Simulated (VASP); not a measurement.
# CoPdO2 (R-3m) in VASP: further runs, part 2 of 2

VASP 6.6.1. The steps go on from the part before.

**3. Single point, PBE**

INCAR reads:

```
SYSTEM = CoPdO2
PREC = Accurate
ENCUT = 520
EDIFF = 1E-7
ISMEAR = 0
SIGMA = 0.1
LREAL = .False.
LASPH = .True.
NELM = 100
ALGO = Normal
ISIF = 2
LWAVE = .False.
LCHARG = .False.
GGA = PE
NBANDS = 24
```

KPOINTS reads:

```
Automatic mesh
0
Gamma
  18 18 18
  0 0 0
```

POSCAR reads:

```
CoPdO2
1.0
    1.4310570750      0.8262211875      5.9455726759
   -1.4310570750      0.8262211875      5.9455726759
    0.0000000000     -1.6524423749      5.9455726759
Co Pd O
1 1 2
Direct
    0.5000000000      0.5000000000      0.5000000000
    0.0000000000      0.0000000000      0.0000000000
    0.1128397895      0.1128397895      0.1128397895
    0.8871602105      0.8871602105      0.8871602105
```

Potentials or basis: VASP PAW PBE potentials, release 64 (Co, Pd, O).

Run with:

```bash
> cat potpaw_PBE.64/Co/POTCAR potpaw_PBE.64/Pd/POTCAR potpaw_PBE.64/O/POTCAR > POTCAR
> mpirun -np 1 vasp_std > vasp.out
```

OUTCAR:

```text
SYSTEM = CoPdO2
   PREC = Accurate
   ENCUT = 520
   EDIFF = 1E-7
   ISMEAR = 0
   LREAL = .False.
   LASPH = .True.
   NELM = 100
   ISIF = 2
   GGA = PE

 ion  position               nearest neighbor table
   1  0.500  0.500  0.500-   3 1.91   4 1.91   3 1.91   3 1.91   4 1.91   4 1.91
   2  0.000  0.000  0.000-   3 2.01   4 2.01
   3  0.113  0.113  0.113-   1 1.91   1 1.91   1 1.91   2 2.01
   4  0.887  0.887  0.887-   1 1.91   1 1.91   1 1.91   2 2.01

  LATTYP: Found a trigonal (rhomboedric) cell.
 ALAT       =     6.1709318783
 COS(alpha) =     0.8924420784

  Lattice vectors:

 A1 = (   1.4310570750,   0.8262211875,   5.9455726759)
 A2 = (  -1.4310570750,   0.8262211875,   5.9455726759)
 A3 = (   0.0000000000,  -1.6524423749,   5.9455726759)

Analysis of symmetry for initial positions (statically):
=====================================================================
 Subroutine PRICEL returns:
 Original cell was already a primitive cell.

 Routine SETGRP: Setting up the symmetry group for a
 trigonal (rhombohedral) supercell.

 Subroutine GETGRP returns: Found 12 space group operations
 (whereof 12 operations were pure point group operations)
 out of a pool of 12 trial point group operations.

The static configuration has the point symmetry D_3d.

Analysis of symmetry for dynamics (positions and initial velocities):
=====================================================================
 Subroutine PRICEL returns:
 Original cell was already a primitive cell.

 Routine SETGRP: Setting up the symmetry group for a
 trigonal (rhombohedral) supercell.

 Subroutine GETGRP returns: Found 12 space group operations
 (whereof 12 operations were pure point group operations)
 out of a pool of 12 trial point group operations.

The dynamic configuration has the point symmetry D_3d.

[... 119 lines left out ...]
   IALGO  =     38    algorithm
   IMIX   =      4    mixing-type and parameters
     AMIX     =   0.40;   BMIX     =  1.00
     AMIX_MAG =   1.60;   BMIX_MAG =  1.00
  volume/ion in A,a.u.               =      10.54        71.16
  Fermi-wavevector in a.u.,A,eV,Ry     =   1.477393  2.791868 29.697295  2.182690
  Thomas-Fermi vector in A             =   2.591802
   LORBIT       =      0    0 simple, 1 ext, 2 COOP (PROOUT), +10 PAW based schemes
   GGA     = PE    functional components
   LHFCALC =     F    Hartree Fock is set to
   AEXX    =    0.0000 exact exchange contribution
   IVDW    =     0    specifies the selected vdW correction
   LEPSILON=     F    determine dielectric tensor
   LRPA    =     F    only Hartree local field effects (RPA)
 non-spin polarized calculation
 Gauss-broadening in eV      SIGMA  =   0.10
  energy-cutoff  :      520.00
  volume of cell :       42.18
 maximum number of plane-waves:      1168
 NGX is ok and might be reduce to    48
   NGX = 23   NGY = 23   NGZ = 23

 number of electron      31.0000001 magnetization

 Free energy of the ion-electron system (eV)
  ---------------------------------------------------
  ext. energy  EPLUGINS =         0.00000000
  ---------------------------------------------------
  free energy    TOTEN  =       -25.60314361 eV

  energy without entropy =      -25.59870797  energy(sigma->0) =      -25.60092579

 E-fermi :   7.4787     XC(G=0): -12.3253

 val. band max:        7.4764283044   @ k =   0.5000   0.1111   0.1111
 cond. band min:       7.4813678303   @ k =  -0.3333  -0.3333   0.2778
 fundamental gap:      0.0049395259
 Fermi energy:         7.4786673317

 k-point     1 :       0.0000    0.0000    0.0000
  band No.  band energies     occupation
      1     -13.3083      2.00000
      2     -11.4501      2.00000
      3      -0.8537      2.00000
      4       1.5137      2.00000
      5       1.5137      2.00000
      6       2.5958      2.00000
[... 637 lines left out ...]
     23      21.6561      0.00000
     24      22.1010      0.00000

 [... further k-points ...]

------------------------ aborting loop because EDIFF is reached ----------------------------------------

  FORCE on cell =-STRESS in cart. coord.  units (eV):
  Direction    XX          YY          ZZ          XY          YZ          ZX
  --------------------------------------------------------------------------------------
  -------------------------------------------------------------------------------------
  Total       -0.0005619     -0.0005619     -0.0396007      0.0000000     -0.0000000      0.0000000
  in kB       -0.0213457     -0.0213457     -1.5042340      0.0000000     -0.0000000      0.0000000
  external PRESSURE =      -0.5156418 kB  Pullay stress =       0.0000000 kB

 VOLUME and BASIS-vectors are now :
 -----------------------------------------------------------------------------
  energy-cutoff  :      520.00
  volume of cell :       42.18
      direct lattice vectors                 reciprocal lattice vectors
     1.431057075  0.826221187  5.945572676     0.349392074  0.201721608  0.056064126
    -1.431057075  0.826221187  5.945572676    -0.349392074  0.201721608  0.056064126
     0.000000000 -1.652442375  5.945572676     0.000000000 -0.403443216  0.056064126

 POSITION                                       TOTAL-FORCE (eV/Angst)
 -----------------------------------------------------------------------------------
      0.00000      0.00000      8.91836         0.000000      0.000000      0.000000
      0.00000      0.00000      0.00000        -0.000000      0.000000     -0.000000
      0.00000      0.00000      2.01269        -0.000000     -0.000000     -0.051960
      0.00000      0.00000     15.82403        -0.000000      0.000000      0.051960
 -----------------------------------------------------------------------------------
    total drift:                                0.000000     -0.000000      0.000000

  FREE ENERGIE OF THE ION-ELECTRON SYSTEM (eV)
  ---------------------------------------------------
  free  energy   TOTEN  =       -25.6031436144 eV

  energy  without entropy=      -25.5987079696  energy(sigma->0) =      -25.60092579
```

OSZICAR:

```text
N       E                     dE             d eps       ncg     rms          rms(c)
DAV:   1     0.240914815338E+03    0.24091E+03   -0.14836E+04 27936   0.141E+03
[... 11 lines left out ...]
DAV:  13    -0.256038906020E+02   -0.38813E-03   -0.54920E-04 36984   0.439E-01    0.322E-01
DAV:  14    -0.256032923258E+02    0.59828E-03   -0.27943E-04 43792   0.275E-01    0.157E-01
DAV:  15    -0.256031972340E+02    0.95092E-04   -0.16464E-04 41400   0.123E-01    0.104E-01
DAV:  16    -0.256031627300E+02    0.34504E-04   -0.20575E-05 42320   0.724E-02    0.582E-02
DAV:  17    -0.256031487113E+02    0.14019E-04   -0.13179E-05 42752   0.434E-02    0.313E-02
DAV:  18    -0.256031441647E+02    0.45467E-05   -0.46032E-06 42408   0.331E-02    0.105E-02
DAV:  19    -0.256031435836E+02    0.58110E-06   -0.21416E-06 42448   0.165E-02    0.198E-03
DAV:  20    -0.256031436144E+02   -0.30890E-07   -0.91246E-08 19056   0.298E-03
   1 F= -.25603144E+02 E0= -.25600926E+02  d E =-.443564E-02
```

Run time: 50 min. Hardware: 1 thread of Intel Xeon 8259CL, shared host; peak memory 0.82 GiB.

Results:

```
Free energy            : -25.6031 eV
Pressure               : -0.1 GPa
Largest force          : 0.052 eV/Å
Band gap on the k mesh : zero (an odd number of electrons rules out a gap without spin polarisation)
```

Forces in eV/Å, atoms in the order of the input:
```
Co   0.000  0.000  0.000
Pd   0.000  0.000  0.000
O    0.000  0.000 -0.052
O    0.000  0.000  0.052
```

Caveat: an odd number of electrons without spin polarisation forces a metal; a magnetic or distorted state may lie lower; the run has no spin polarisation; semilocal functionals often make such compounds metallic where correlation or magnetic order opens a gap, which also shifts bond lengths. With open d or f shells a metallic result of PBE can be an artefact of self-interaction; +U or a hybrid may open a gap.

**4. Single point, PBE**

INCAR reads:

```
PREC = Accurate
ENCUT = 520
EDIFF = 1E-6
ISMEAR = 0
SIGMA = 0.15
LREAL = False
LASPH = True
NELM = 100
ALGO = Normal
ISIF = 2
LWAVE = False
LCHARG = True
GGA = PE
LELF = True
LVHAR = True
NBANDS = 41
```

KPOINTS reads:

```
regular mesh
0
Gamma
  12 8 6
```

POSCAR reads:

```
CoPdO2
1.0
   -1.4310570750      2.4786635624      0.0000000000
   -4.2931712249     -2.4786635624      0.0000000000
    1.4310570750      0.8262211875      5.9455726759
Co Pd O
2 2 4
Direct
    0.5000000000      0.0000000000      0.5000000000
    0.0000000000      0.5000000000      0.5000000000
    0.5000000000      0.5000000000      0.0000000000
    0.0000000000      0.0000000000      0.0000000000
    0.5000000000      0.6128397895      0.3385193685
    0.0000000000      0.1128397895      0.3385193685
    0.5000000000      0.3871602105      0.6614806315
    0.0000000000      0.8871602105      0.6614806315
```

Run with:

```bash
> cat potpaw_PBE.64/Co/POTCAR potpaw_PBE.64/Pd/POTCAR potpaw_PBE.64/O/POTCAR > POTCAR
> mpirun -np 1 vasp_std > vasp.out
```

Wall time 15 min (1 thread of Intel Xeon 8259CL, shared host); peak memory 0.61 GiB.

Results (log left out):

| Property | Result |
| --- | --- |
| Free energy | -51.2114 eV |
| Pressure | 0.1 GPa |
| Largest force | 0.044 eV/Å |
| Band gap on the k mesh | zero (bands 31 and 32 overlap by 1.41 eV) |

Forces in eV/Å, atoms in the order of the input:
```
Co   0.000  0.000  0.000
Co   0.000  0.000  0.000
Pd   0.000  0.000  0.000
Pd   0.000  0.000  0.000
O    0.000  0.000 -0.044
O    0.000  0.000 -0.044
O    0.000  0.000  0.044
O    0.000  0.000  0.044
```

Stress tensor (GPa, compression positive):
```
0.15 0.13 0.00
0.13 0.00 0.00
0.00 0.00 0.15
```

Levels at points of the mesh, in eV from the Fermi level:
```csv
k point,band 27,band 28,band 29,band 30,band 31,band 32,band 33,band 34,band 35,band 36
"(0.00, 0.00, 0.00)",-1.46,-1.04,-0.98,-0.85,-0.40,0.10,1.91,1.97,2.03,2.03
"(0.50, 0.00, 0.00)",-0.96,-0.96,-0.54,-0.54,0.41,0.41,1.22,1.22,1.26,1.26
"(0.00, 0.50, 0.00)",-1.10,-1.10,-0.91,-0.91,-0.60,-0.60,0.75,0.75,1.82,1.82
"(0.50, 0.50, 0.00)",-0.79,-0.79,-0.40,-0.40,0.72,0.72,1.24,1.24,1.62,1.62
"(0.00, 0.00, 0.50)",-0.81,-0.80,-0.79,-0.53,-0.40,0.73,1.24,1.62,1.74,1.74
"(0.50, 0.00, 0.50)",-1.01,-1.01,-0.93,-0.93,0.46,0.46,1.29,1.29,1.56,1.56
"(0.00, 0.50, 0.50)",-1.28,-1.28,-0.66,-0.66,-0.56,-0.56,1.08,1.08,1.53,1.53
"(0.50, 0.50, 0.50)",-0.86,-0.86,-0.40,-0.40,0.10,0.10,1.91,1.91,1.97,1.97
```

Caveat: the run has no spin polarisation; semilocal functionals often make such compounds metallic where correlation or magnetic order opens a gap, which also shifts bond lengths.

**5. Single point, PBE**

This run uses another cell than the first one, of 9.99 Å³/atom.

INCAR reads:

```
  PREC = Accurate
  ENCUT = 520
  EDIFF = 1E-7
  ISMEAR = 0
  SIGMA = 0.1
  LREAL = False
  LASPH = True
  NELM = 60
  ALGO = Fast
  ISIF = 2
  LWAVE = False
  LCHARG = True
  GGA = PE
  LELF = True
  LVHAR = True
  NBANDS = 24
```

KPOINTS reads:

```
Automatic mesh
0
Gamma
  18 18 18
```

POSCAR reads:

```
CoPdO2
1.0
    1.3993737409      0.8079288060      5.8904240185
   -1.3993737409      0.8079288060      5.8904240185
    0.0000000000     -1.6158576120      5.8904240185
Co Pd O
1 1 2
Direct
    0.5000000000      0.5000000000      0.5000000000
    0.0000000000      0.0000000000      0.0000000000
    0.1121101103      0.1121101103      0.1121101103
    0.8878898897      0.8878898897      0.8878898897
```

Potentials or basis: VASP PAW PBE potentials, release 64 (Co, Pd, O).

Run with:

```bash
> cat potpaw_PBE.64/Co/POTCAR potpaw_PBE.64/Pd/POTCAR potpaw_PBE.64/O/POTCAR > POTCAR
> mpirun -np 1 vasp_std > vasp.out
```

OUTCAR:

```text
PREC = Accurate
   ENCUT = 520
   EDIFF = 1E-7
   ISMEAR = 0
   LREAL = False
   LASPH = True
   NELM = 60
   ISIF = 2
   GGA = PE

 ion  position               nearest neighbor table
   1  0.500  0.500  0.500-   3 1.88   4 1.88   3 1.88   3 1.88   4 1.88   4 1.88
   2  0.000  0.000  0.000-   3 1.98   4 1.98
   3  0.112  0.112  0.112-   1 1.88   1 1.88   1 1.88   2 1.98
   4  0.888  0.888  0.888-   1 1.88   1 1.88   1 1.88   2 1.98

  LATTYP: Found a trigonal (rhomboedric) cell.
 ALAT       =     6.1080349491
 COS(alpha) =     0.8950229391

  Lattice vectors:

 A1 = (   1.3993737409,   0.8079288060,   5.8904240185)
 A2 = (  -1.3993737409,   0.8079288060,   5.8904240185)
 A3 = (   0.0000000000,  -1.6158576120,   5.8904240185)

Analysis of symmetry for initial positions (statically):
=====================================================================
 Subroutine PRICEL returns:
 Original cell was already a primitive cell.

 Routine SETGRP: Setting up the symmetry group for a
 trigonal (rhombohedral) supercell.

[... 169 lines left out ...]

  energy without entropy =      -25.51886815  energy(sigma->0) =      -25.52087660

 E-fermi :   8.3012     XC(G=0): -12.6542

 val. band max:        8.2848805265   @ k =  -0.3333   0.2778   0.2778
 cond. band min:       8.4536548435   @ k =   0.4444   0.3889   0.0000
 fundamental gap:      0.1687743169
 Fermi energy:         8.3012222011

 k-point     1 :       0.0000    0.0000    0.0000
  band No.  band energies     occupation
      1     -12.9520      2.00000
      2     -10.9943      2.00000
      3      -0.5593      2.00000
      4       2.0492      2.00000
      5       2.0492      2.00000
      6       3.0079      2.00000
[... 637 lines left out ...]
     23      22.8430      0.00000
     24      23.2275      0.00000

 [... further k-points ...]

------------------------ aborting loop because EDIFF is reached ----------------------------------------

  FORCE on cell =-STRESS in cart. coord.  units (eV):
  Direction    XX          YY          ZZ          XY          YZ          ZX
  --------------------------------------------------------------------------------------
  -------------------------------------------------------------------------------------
  Total        2.9924131      2.9924131      2.9820801      0.0000000      0.0000000      0.0000000
  in kB      119.9851538    119.9851538    119.5708354      0.0000000      0.0000000      0.0000000
  external PRESSURE =     119.8470477 kB  Pullay stress =       0.0000000 kB

 VOLUME and BASIS-vectors are now :
 -----------------------------------------------------------------------------
  energy-cutoff  :      520.00
  volume of cell :       39.96
      direct lattice vectors                 reciprocal lattice vectors
     1.399373741  0.807928806  5.890424019     0.357302689  0.206288803  0.056589022
    -1.399373741  0.807928806  5.890424019    -0.357302689  0.206288803  0.056589022
     0.000000000 -1.615857612  5.890424019     0.000000000 -0.412577607  0.056589022

 POSITION                                       TOTAL-FORCE (eV/Angst)
 -----------------------------------------------------------------------------------
      0.00000      0.00000      8.83564         0.000000      0.000000      0.000000
      0.00000      0.00000      0.00000        -0.000000     -0.000000      0.000000
      0.00000      0.00000      1.98113        -0.000000     -0.000000     -0.052717
      0.00000      0.00000     15.69014        -0.000000      0.000000      0.052717
 -----------------------------------------------------------------------------------
    total drift:                               -0.000000     -0.000000     -0.000000

  FREE ENERGIE OF THE ION-ELECTRON SYSTEM (eV)
  ---------------------------------------------------
  free  energy   TOTEN  =       -25.5228850458 eV

  energy  without entropy=      -25.5188681478  energy(sigma->0) =      -25.52087660
```

OSZICAR:

```text
N       E                     dE             d eps       ncg     rms          rms(c)
[... 12 lines left out ...]
RMM:  13    -0.255234787475E+02    0.22315E-02   -0.15104E-03 33672   0.246E-01    0.461E-01
RMM:  14    -0.255232814781E+02    0.19727E-03   -0.28339E-04 34767   0.138E-01    0.388E-01
RMM:  15    -0.255229361561E+02    0.34532E-03   -0.27428E-04 33737   0.965E-02    0.158E-01
RMM:  16    -0.255228874931E+02    0.48663E-04   -0.80747E-05 33632   0.608E-02    0.544E-02
RMM:  17    -0.255228873280E+02    0.16513E-06   -0.17697E-05 34582   0.383E-02    0.346E-02
RMM:  18    -0.255228847030E+02    0.26250E-05   -0.10848E-05 34303   0.199E-02    0.451E-03
RMM:  19    -0.255228850509E+02   -0.34790E-06   -0.23556E-06 38030   0.913E-03    0.665E-03
RMM:  20    -0.255228850458E+02    0.50836E-08   -0.28345E-07 26277   0.334E-03
   1 F= -.25522885E+02 E0= -.25520877E+02  d E =-.401690E-02
```

stdout:

```text
POSCAR found type information on POSCAR CoPdO
 POSCAR found :  3 types and       4 ions
 scaLAPACK will be used
 LDA part: xc-table for (Slater+PW92), standard interpolation
 POSCAR, INCAR and KPOINTS ok, starting setup
 FFT: planning ... GRIDC
 FFT: planning ... GRID_SOFT
 FFT: planning ... GRID
 WAVECAR not read
 entering main loop
WARNING in EDDRMM: call to ZHEGV failed, returncode =   8  4     22
WARNING in EDDRMM: call to ZHEGV failed, returncode =   6  3     22
WARNING in EDDRMM: call to ZHEGV failed, returncode =   8  4     24
WARNING in EDDRMM: call to ZHEGV failed, returncode =   8  4     24
```

Wall time 76 min (1 thread of Oxide Virtual Turin-like, shared host); peak memory 0.75 GiB.

Results:

```
Free energy            : -25.5229 eV
Pressure               : 12.0 GPa
Largest force          : 0.053 eV/Å
Band gap on the k mesh : zero (an odd number of electrons rules out a gap without spin polarisation)
```

Forces in eV/Å, atoms in the order of the input:
```
Co   0.000  0.000  0.000
Pd   0.000  0.000  0.000
O    0.000  0.000 -0.053
O    0.000  0.000  0.053
```

Caveat: the cell stands under pressure; an odd number of electrons without spin polarisation forces a metal; a magnetic or distorted state may lie lower; the run has no spin polarisation; semilocal functionals often make such compounds metallic where correlation or magnetic order opens a gap, which also shifts bond lengths. With open d or f shells a metallic result of PBE can be an artefact of self-interaction; +U or a hybrid may open a gap.

**6. The runs side by side**

| cell | k mesh | smearing | gap on the mesh (eV) | pressure (GPa) | largest force (eV/Å) |
| --- | --- | --- | --- | --- | --- |
| a = 6.171 Å, angles 26.8°, 4 atoms, atomic positions A | 12 × 12 × 12 | gaussian 0.15 eV | none | 0.2 | 0.04 |
| a = 6.171 Å, angles 26.8°, 4 atoms, atomic positions A | 18 × 18 × 18 | gaussian 0.1 eV | none | -0.1 | 0.05 |
| a = 2.862, b = 4.957, c = 6.171 Å, angles 105.5, 90.0, 90.0°, 8 atoms, atomic positions B | 12 × 8 × 6 | gaussian 0.15 eV | none | 0.1 | 0.04 |
| a = 6.108 Å, angles 26.5°, 4 atoms, atomic positions C | 18 × 18 × 18 | gaussian 0.1 eV | none | 12.0 | 0.05 |

Alike in all rows: task single point; level PBE; potentials or basis VASP PAW PBE potentials, release 64 (Co, Pd, O); no spin polarisation; cutoff (eV) 520.

Caveats: the run has no spin polarisation; semilocal functionals often make such compounds metallic where correlation or magnetic order opens a gap, which also shifts bond lengths; an odd number of electrons without spin polarisation forces a metal (at least some runs); a magnetic or distorted state may lie lower (at least some runs); the cell stands under pressure (at least some runs).

Absolute energies hang on the potentials; compare differences alone.

The gap in the log of VASP goes by the Fermi energy; the results here count the filled bands.